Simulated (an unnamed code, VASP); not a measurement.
## Ru: VASP beside the unnamed code

```
CELL_PARAMETERS angstrom
2.70580 0.00000 0.00000
-1.35290 2.34329 0.00000
0.00000 0.00000 4.28190
ATOMIC_POSITIONS crystal
Ru 0.37601 0.75202 0.25000
Ru 0.66667 0.33333 0.75000
```

Alike in both runs: task single point; functional PBEsol; k mesh 24 × 24 × 12; occupations gaussian, width 0.15 eV; no spin polarisation.

|  | VASP | unnamed code |
| --- | --- | --- |
| version | VASP 6.6.1 | unnamed code |
| potentials or method | VASP PAW PBE potentials, release 64 (Ru_pv) | scalar-relativistic, plane waves, PAW |
| plane-wave cutoff (eV) | 520 | 420 |
| valence electrons in the cell | 28 | 32 |

```tsv
	VASP	unnamed code	unnamed code less VASP
gap on the k mesh at the Fermi level (eV)	none	none	-
pressure (GPa)	-4.3	-4.2	+0.06
traceless stress, the component that is largest in VASP (GPa)	-3.68	-3.63	+0.049
rms of the force components (eV/Å)	0.748	0.746	-0.0021
```

VASP's potentials were made for PBE, not for PBEsol. Atom by atom the forces differ by 0.002 eV/Å (rms over components). A gap of «none» marks a metal or a gap that the smearing closes. VASP's potentials hold 28 valence electrons a cell and the unnamed code's 32, so a difference there can come from the potentials and not from the codes.

Time and hardware:

|  | VASP | unnamed code |
| --- | --- | --- |
| wall time | not given | 20 s |
| run on | 1 core | 1 thread |
| processor | AMD EPYC 9R45 (Zen 5) | Intel Xeon Platinum 8488C (Sapphire Rapids) |
| launch command | `mpirun -np 1 vasp_std > vasp.out` | `dft run input.yaml --threads 1 --pin off --max-ram 2560MiB --backend cpu --events-out ev --progress --plain --runs-dir out` |

Each run was timed once on a host shared with other jobs, which can slow it. A run may also have computed things that aren't shown. The unnamed code was a development build. These times show the scale of the cost.
